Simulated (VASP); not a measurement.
# TiTl (Fm-3m) in VASP: single point with r2SCAN

Aim: the single point of TiTl with r2SCAN.

Everything below comes from runs of VASP 6.6.1. Logs are shortened: lines on timing, memory, paths and dates and some standing lists are left out, and cuts for length are marked.

### Step 1. The cell of the first run

Symmetry: Fm-3m, No. 225, cubic system. Conventional cell: a = 5.627 Å, b = 5.627 Å, c = 5.627 Å, α = 90.00°, β = 90.00°, γ = 90.00°. Within 3.7 Å of Tl (site symmetry m-3m) lie 6 Ti at 2.81 Å. Ti (site symmetry m-3m) has 6 Tl at 2.81 Å within 3.7 Å.

### Step 2. Single point, r2SCAN

POSCAR reads:

```
TiTl
1.0
    0.0000000000      2.8133747164      2.8133747164
    2.8133747164      0.0000000000      2.8133747164
    2.8133747164      2.8133747164      0.0000000000
Tl Ti
1 1
Direct
    0.0000000000      0.0000000000      0.0000000000
    0.5000000000      0.5000000000      0.5000000000
```

INCAR.step1 reads:

```
SYSTEM = TiTl
PREC = Accurate ; ENCUT = 550
ISMEAR = 1 ; SIGMA = 0.0519
LREAL = .FALSE. ; LASPH = .TRUE.
NELM = 120 ; NBANDS = 20
GGA = PE ; ALGO = Normal
EDIFF = 1E-5 ; LWAVE = .TRUE.
LCHARG = .FALSE. ; GGA_COMPAT = .FALSE.
```

INCAR.step2 reads:

```
SYSTEM = TiTl
PREC = Accurate ; ENCUT = 550
EDIFF = 1E-6 ; ISMEAR = 1
SIGMA = 0.0519 ; LREAL = .FALSE.
LASPH = .TRUE. ; NELM = 120
ALGO = Normal ; ISIF = 2
LWAVE = .FALSE. ; LCHARG = .FALSE.
METAGGA = R2SCAN ; LMIXTAU = .TRUE.
NBANDS = 20 ; ISTART = 1
GGA_COMPAT = .FALSE.
```

KPOINTS reads:

```
regular mesh
0
G
  6 6 6
  0 0 0
```

Potentials or basis: VASP PAW PBE potentials, release 64 (Tl_d, Ti_sv).

Command:

```
$ cat potpaw_PBE.64/Tl_d/POTCAR potpaw_PBE.64/Ti_sv/POTCAR > POTCAR
$ cp INCAR.step1 INCAR
$ mpirun -np 1 vasp_std > vasp.out
$ cp INCAR.step2 INCAR
$ mpirun -np 1 vasp_std > vasp.out
```

OUTCAR:

```text
SYSTEM = TiTl
   PREC = Accurate
   ENCUT = 550
   EDIFF = 1E-6
   ISMEAR = 1
   LREAL = .FALSE.
   LASPH = .TRUE.
   NELM = 120
   ISIF = 2
   METAGGA = R2SCAN
   ISTART = 1

 ion  position               nearest neighbor table
   1  0.000  0.000  0.000-   2 2.81   2 2.81   2 2.81   2 2.81   2 2.81   2 2.81
   2  0.500  0.500  0.500-   1 2.81   1 2.81   1 2.81   1 2.81   1 2.81   1 2.81

  LATTYP: Found a face centered cubic cell.
 ALAT       =     5.6267494328

  Lattice vectors:

 A1 = (   0.0000000000,   2.8133747164,   2.8133747164)
 A2 = (   2.8133747164,   0.0000000000,   2.8133747164)
 A3 = (   2.8133747164,   2.8133747164,   0.0000000000)

Analysis of symmetry for initial positions (statically):
=====================================================================
 Subroutine PRICEL returns:
 Original cell was already a primitive cell.

 Routine SETGRP: Setting up the symmetry group for a
 face centered cubic supercell.

 Subroutine GETGRP returns: Found 48 space group operations
 (whereof 48 operations were pure point group operations)
 out of a pool of 48 trial point group operations.

The static configuration has the point symmetry O_h .

Analysis of symmetry for dynamics (positions and initial velocities):
=====================================================================
 Subroutine PRICEL returns:
 Original cell was already a primitive cell.

 Routine SETGRP: Setting up the symmetry group for a
 face centered cubic supercell.

 Subroutine GETGRP returns: Found 48 space group operations
 (whereof 48 operations were pure point group operations)
 out of a pool of 48 trial point group operations.

The dynamic configuration has the point symmetry O_h .

 Subroutine INISYM returns: Found 48 space group operations
 (whereof 48 operations are pure point group operations),
 and found     1 'primitive' translations

----------------------------------------------------------------------------------------

                                     Primitive cell

  volume of cell :      44.5362

  direct lattice vectors                    reciprocal lattice vectors
     0.000000000  2.813374716  2.813374716    -0.177722504  0.177722504  0.177722504
     2.813374716  0.000000000  2.813374716     0.177722504 -0.177722504  0.177722504
     2.813374716  2.813374716  0.000000000     0.177722504  0.177722504 -0.177722504

  length of vectors
     3.978712680  3.978712680  3.978712680     0.307824407  0.307824407  0.307824407

  position of ions in fractional coordinates (direct lattice)
     0.000000000  0.000000000  0.000000000
     0.500000000  0.500000000  0.500000000

  ion indices of the primitive-cell ions
   primitive index   ion index
                 1           1
                 2           2

----------------------------------------------------------------------------------------

 KPOINTS: regular mesh

Automatic generation of k-mesh.
 Grid dimensions read from file:
 generate k-points for:    6    6    6

 Generating k-lattice:

  Cartesian coordinates                     Fractional coordinates (reciprocal lattice)
    -0.029620417  0.029620417  0.029620417     0.166666667  0.000000000  0.000000000
     0.029620417 -0.029620417  0.029620417     0.000000000  0.166666667  0.000000000
     0.029620417  0.029620417 -0.029620417     0.000000000  0.000000000  0.166666667

  Length of vectors
     0.051304068  0.051304068  0.051304068

  Shift w.r.t. Gamma in fractional coordinates (k-lattice)
     0.000000000  0.000000000  0.000000000

 Subroutine IBZKPT returns following result:
 ===========================================

 Found     16 irreducible k-points:

 Following reciprocal coordinates:
            Coordinates               Weight
  0.000000  0.000000  0.000000      1.000000
  0.166667  0.000000  0.000000      8.000000
  0.333333  0.000000  0.000000      8.000000
  0.500000  0.000000  0.000000      4.000000
  0.166667  0.166667  0.000000      6.000000
  0.333333  0.166667  0.000000     24.000000
[... 8 lines left out ...]
 -0.333333  0.333333  0.166667     24.000000
 -0.333333  0.500000  0.166667     12.000000
   k-points           NKPTS =     16   k-points in BZ     NKDIM =     16   number of bands    NBANDS=     20
   number of dos      NEDOS =    301   number of ions     NIONS =      2
   total plane-waves  NPLWV =  27000
   dimension x,y,z NGX =    30 NGY =   30 NGZ =   30
   dimension x,y,z NGXF=    60 NGYF=   60 NGZF=   60
   ions per type =               1   1
   NGX,Y,Z   is equivalent  to a cutoff of  12.54, 12.54, 12.54 a.u.
   NGXF,Y,Z  is equivalent  to a cutoff of  25.07, 25.07, 25.07 a.u.
 SYSTEM =  TiTl
   PREC   = accura    normal or accurate (medium, high low for compatibility)
   ISTART =      1    job   : 0-new  1-cont  2-samecut
   ICHARG =      0    charge: 1-file 2-atom 10-const
   ISPIN  =      1    spin polarized calculation?
   LNONCOLLINEAR =      F non collinear calculations
   LSORBIT =      F    spin-orbit coupling
   LASPH  =      T    aspherical Exc in radial PAW
   ENCUT  =  550.0 eV  40.42 Ry    6.36 a.u.   7.61  7.61  7.61*2*pi/ulx,y,z
   NELM   =    120;   NELMIN=  2; NELMDL=  0     # of ELM steps
   EDIFF  = 0.1E-05   stopping-criterion for ELM
   LREAL  =      F    real-space projection
   EDIFFG = 0.1E-04   stopping-criterion for IOM
   NSW    =      0    number of steps for IOM
   IBRION =     -1    ionic relax: 0-MD 1-quasi-New 2-CG
   NFREE  =      0    steps in history (QN), initial steepest desc. (CG)
   ISIF   =      2    stress and relaxation
   ISYM   =      2    0-nonsym 1-usesym 2-fastsym
   POTIM  = 0.5000    time-step for ionic-motion
   TEBEG  =    0.0;   TEEND  =   0.0 temperature during run
   PSTRESS=    0.0 pullay stress
   NELECT =      25.0000    total number of electrons
   NUPDOWN=      -1.0000    fix difference up-down
   EMIN   =  10.00;   EMAX   =-10.00  energy-range for DOS
   EFERMI =   0.00;   METHOD = LEGACY
   ISMEAR =     1;   SIGMA  =   0.05  broadening in eV -4-tet -1-fermi 0-gaus
   EFERMI_NEDOS =   21; number of points for ismear=-14 and -15
   IALGO  =     38    algorithm
   IMIX   =      4    mixing-type and parameters
     AMIX     =   0.40;   BMIX     =  1.00
     AMIX_MAG =   1.60;   BMIX_MAG =  1.00
  volume/ion in A,a.u.               =      22.27       150.27
  Fermi-wavevector in a.u.,A,eV,Ry     =   1.350467  2.552012 24.813770  1.823761
  Thomas-Fermi vector in A             =   2.477969
   LORBIT       =      0    0 simple, 1 ext, 2 COOP (PROOUT), +10 PAW based schemes
   METAGGA = R2SCAN    functional components
   LHFCALC =     F    Hartree Fock is set to
   AEXX    =    0.0000 exact exchange contribution
   IVDW    =     0    specifies the selected vdW correction
   LEPSILON=     F    determine dielectric tensor
   LRPA    =     F    only Hartree local field effects (RPA)
 non-spin polarized calculation
 Methfessel and Paxton  Order N= 1 SIGMA  =   0.05
  energy-cutoff  :      550.00
  volume of cell :       44.54
 maximum number of plane-waves:      1315
   NGX = 15   NGY = 15   NGZ = 15

 number of electron      25.0000009 magnetization

 Free energy of the ion-electron system (eV)
  ---------------------------------------------------
  ext. energy  EPLUGINS =         0.00000000
  ---------------------------------------------------
  free energy    TOTEN  =       -65.40219447 eV

  energy without entropy =      -65.40162526  energy(sigma->0) =      -65.40200473

 E-fermi :   7.3288     XC(G=0): -11.7041

 val. band max:        7.3127595759   @ k =  -0.1667   0.1667   0.0000
 cond. band min:       7.4904236823   @ k =   0.5000   0.5000   0.0000
 fundamental gap:      0.1776641064
 Fermi energy:         7.3287932857

 k-point     1 :       0.0000    0.0000    0.0000
  band No.  band energies     occupation
      1     -52.2100      2.00000
      2     -27.4292      2.00000
      3     -27.4292      2.00000
      4     -27.4292      2.00000
      5      -4.5825      2.00000
      6      -4.5825      2.00000
[... 12 lines left out ...]
     19      15.9427      0.00000
     20      17.5686      0.00000

 k-point     2 :       0.1667    0.0000    0.0000
  band No.  band energies     occupation
      1     -52.2095      2.00000
      2     -27.4373      2.00000
      3     -27.4313      2.00000
      4     -27.4313      2.00000
      5      -4.5480      2.00000
      6      -4.5480      2.00000
[... 12 lines left out ...]
     19      15.9321      0.00000
     20      18.0733      0.00000

 k-point     3 :       0.3333    0.0000    0.0000
  band No.  band energies     occupation
      1     -52.2084      2.00000
      2     -27.4533      2.00000
      3     -27.4354      2.00000
      4     -27.4354      2.00000
      5      -4.4919      2.00000
      6      -4.4919      2.00000
[... 12 lines left out ...]
     19      15.0977      0.00000
     20      17.3893      0.00000

 k-point     4 :       0.5000    0.0000    0.0000
  band No.  band energies     occupation
      1     -52.2078      2.00000
      2     -27.4613      2.00000
      3     -27.4374      2.00000
      4     -27.4374      2.00000
      5      -4.4683      2.00000
      6      -4.4683      2.00000
[... 12 lines left out ...]
     19      15.3261      0.00000
     20      16.4984      0.00000

 k-point     5 :       0.1667    0.1667    0.0000
  band No.  band energies     occupation
      1     -52.2093      2.00000
      2     -27.4389      2.00000
      3     -27.4320      2.00000
      4     -27.4320      2.00000
      5      -4.5528      2.00000
      6      -4.5376      2.00000
[... 12 lines left out ...]
     19      16.0202      0.00000
     20      16.9070      0.00000
[... 169 lines left out ...]
      6      -4.5702      2.00000
[... 12 lines left out ...]
     19      13.5957      0.00000
     20      16.1101      0.00000

 k-point    14 :       0.5000    0.3333    0.1667
  band No.  band energies     occupation
      1     -52.2078      2.00000
      2     -27.4529      2.00000
      3     -27.4409      2.00000
      4     -27.4388      2.00000
      5      -4.5440      2.00000
      6      -4.4526      2.00000
[... 12 lines left out ...]
     19      16.7265      0.00000
     20      17.4676      0.00000

 k-point    15 :      -0.3333    0.3333    0.1667
  band No.  band energies     occupation
      1     -52.2075      2.00000
      2     -27.4527      2.00000
      3     -27.4450      2.00000
      4     -27.4406      2.00000
      5      -4.5578      2.00000
      6      -4.4309      2.00000
[... 12 lines left out ...]
     19      16.8903      0.00000
     20      17.7819      0.00000

 k-point    16 :      -0.3333    0.5000    0.1667
  band No.  band energies     occupation
      1     -52.2074      2.00000
      2     -27.4512      2.00000
      3     -27.4437      2.00000
      4     -27.4430      2.00000
      5      -4.5993      2.00000
      6      -4.4598      2.00000
[... 12 lines left out ...]
     19      16.1754      0.00000
     20      17.3922      0.00000

------------------------ aborting loop because EDIFF is reached ----------------------------------------

  FORCE on cell =-STRESS in cart. coord.  units (eV):
  Direction    XX          YY          ZZ          XY          YZ          ZX
  --------------------------------------------------------------------------------------
  -------------------------------------------------------------------------------------
  Total        0.0322139      0.0322139      0.0322139      0.0000000      0.0000000      0.0000000
  in kB        1.1588876      1.1588876      1.1588876      0.0000000      0.0000000      0.0000000
  external PRESSURE =       1.1588876 kB  Pullay stress =       0.0000000 kB

 VOLUME and BASIS-vectors are now :
 -----------------------------------------------------------------------------
  energy-cutoff  :      550.00
  volume of cell :       44.54
      direct lattice vectors                 reciprocal lattice vectors
     0.000000000  2.813374716  2.813374716    -0.177722504  0.177722504  0.177722504
     2.813374716  0.000000000  2.813374716     0.177722504 -0.177722504  0.177722504
     2.813374716  2.813374716  0.000000000     0.177722504  0.177722504 -0.177722504

 POSITION                                       TOTAL-FORCE (eV/Angst)
 -----------------------------------------------------------------------------------
      0.00000      0.00000      0.00000        -0.000000      0.000000      0.000000
      2.81337      2.81337      2.81337         0.000000     -0.000000     -0.000000
 -----------------------------------------------------------------------------------
    total drift:                                0.000000      0.000000      0.000000

  FREE ENERGIE OF THE ION-ELECTRON SYSTEM (eV)
  ---------------------------------------------------
  free  energy   TOTEN  =       -65.4021944701 eV

  energy  without entropy=      -65.4016252611  energy(sigma->0) =      -65.40200473
```

Run time: 67 s. Hardware: 1 thread of Intel Xeon 8481C, shared host; peak memory 0.18 GiB.

Results:

```
Free energy            : -65.4022 eV
Pressure               : 0.1 GPa
Band gap on the k mesh : zero (an odd number of electrons rules out a gap without spin polarisation)
```

Caveat: the PAW data sets were made with another functional, which shifts forces and pressure a little; spin-orbit coupling is left out, which moves the levels of the heavy elements.

The gap in the log of VASP goes by the Fermi energy; the results here count the filled bands.